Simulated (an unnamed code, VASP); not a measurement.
## One calculation of MgWCl4O, two programs

```
Mg W Cl O
1.0
     6.25411   -1.95925    0.00000
     6.25411    1.95925    0.00000
    -6.24428    0.00000    6.25849
Mg W Cl O
1 1 4 1
Cartesian
  3.1320 0.7308 3.1292
  6.2541 1.7286 0.0000
  2.2084 -0.3566 1.2100
  4.0556 -0.3566 5.0485
  7.4681 -0.1251 4.0474
  -1.2042 -0.1251 2.2111
  6.2541 -0.2314 0.0000
```

Alike in both runs: task single point; functional PBE; k mesh 6 × 6 × 4; occupations gaussian, width 0.1 eV; no spin polarisation.

```csv
,VASP,unnamed code
version,VASP 6.6.1,unnamed code
potentials or method,"VASP PAW PBE potentials, release 64 (Mg_sv, W_sv, Cl, O)","scalar-relativistic, plane waves, PAW"
plane-wave cutoff (eV),840,420
valence electrons in the cell,58,58
```

|  | VASP | unnamed code | unnamed code less VASP |
| --- | --- | --- | --- |
| gap on the k mesh at the Fermi level (eV) | none | none | - |
| pressure (GPa) | -3.9 | -4.0 | -0.15 |
| traceless stress, the component that is largest in VASP (GPa) | -2.20 | -2.48 | -0.281 |
| rms of the force components (eV/Å) | 0.255 | 0.256 | +0.0009 |

Atom by atom the forces differ by 0.003 eV/Å (rms over components). A gap of «none» marks a metal or a gap that the smearing closes.

Spin-orbit coupling is off throughout.

Time and hardware:

|  | VASP | unnamed code |
| --- | --- | --- |
| wall time | not given | 22 s |
| run on | 1 core | 1 thread |
| processor | Intel Xeon Platinum 8488C (Sapphire Rapids) | Intel Xeon Platinum 8259CL (Skylake/Cascade Lake) |
| launch command | `mpirun -np 1 vasp_std > vasp.out` | `dft run input.yaml --threads 1 --pin off --max-ram 2560MiB --backend cpu --events-out ev --progress --plain --runs-dir out` |

Each run was timed once on a shared host, so it is rough. A run may also have computed things that aren't shown. The unnamed code was a development build. These times show the scale of the cost.
